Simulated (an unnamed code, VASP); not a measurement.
**Cu2O in VASP and in the unnamed code**

The input INCAR:

```
ALGO = Normal ; EDIFF = 1E-6
ENCUT = 600 ; GGA = PE
GGA_COMPAT = False ; ISIF = 2
ISMEAR = 0 ; LASPH = True
LCHARG = False ; LREAL = False
LWAVE = False ; NBANDS = 37
NELM = 120 ; PREC = Accurate
SIGMA = 0.02
```

Contents of KPOINTS:

```
k-points
0
Gamma
  8 8 8
```

POSCAR

```
Cu2O
1.0
    4.1189355062      0.0000000000      0.0000000000
    0.0000000000      4.1189355062      0.0000000000
    0.0000000000      0.0000000000      4.1189355062
Cu O
4 2
Direct
    0.2500000000      0.2500000000      0.2500000000
    0.2500000000      0.7500000000      0.7500000000
    0.7500000000      0.7500000000      0.2500000000
    0.7500000000      0.2500000000      0.7500000000
    0.0000000000      0.0000000000      0.0000000000
    0.5000000000      0.5000000000      0.5000000000
```

Input for the unnamed code:

```yaml
crystal:
  lattice:
    - [4.1189355062, 0.0, 0.0]
    - [0.0, 4.1189355062, 0.0]
    - [0.0, 0.0, 4.1189355062]
  atoms:
    - { symbol: Cu, position: [0.25, 0.25, 0.25] }
    - { symbol: Cu, position: [0.25, 0.75, 0.75] }
    - { symbol: Cu, position: [0.75, 0.75, 0.25] }
    - { symbol: Cu, position: [0.75, 0.25, 0.75] }
    - { symbol: O, position: [0.0, 0.0, 0.0] }
    - { symbol: O, position: [0.5, 0.5, 0.5] }
basis:
  ecutwfc: 420
kpoints:
  mp_grid: { grid: [8, 8, 8] }
hamiltonian:
  xc: pbe
scf:
  occupations: { method: gaussian, width: 0.02 }
output:
  forces: true
  stress: true
  eigenvalues: true
```

Alike in both runs: task single point; functional PBE; k mesh 8 × 8 × 8; occupations gaussian, width 0.02 eV; no spin polarisation.

|  | VASP | unnamed code |
| --- | --- | --- |
| version | VASP 6.6.1 | unnamed code |
| potentials or method | VASP PAW PBE potentials, release 64 (Cu, O) | scalar-relativistic, plane waves, PAW |
| plane-wave cutoff (eV) | 600 | 420 |
| valence electrons in the cell | 56 | 88 |

```csv
,VASP,unnamed code,unnamed code less VASP
gap on the k mesh at the Fermi level (eV),0.79,0.79,-0.006
least direct gap on the mesh (eV),0.79,0.79,-0.006
pressure (GPa),20.5,19.3,-1.15
```

With one functional, cell and mesh, what is left measures potentials, basis and numerics. VASP's potentials hold 56 valence electrons a cell and the unnamed code's 88, so a difference there can come from the potentials and not from the codes.

Cost of the runs:

- unnamed code: 7.4 s of wall time on 1 thread of an Arm Neoverse V1, started by `dft run input.yaml --threads 1 --pin off --max-ram 2560MiB --backend cpu --events-out ev --progress --plain --runs-dir out`.

Each run was timed once on a shared host, so it is rough. A run may also have computed things that aren't shown. The unnamed code was a development build. These times show the scale of the cost.
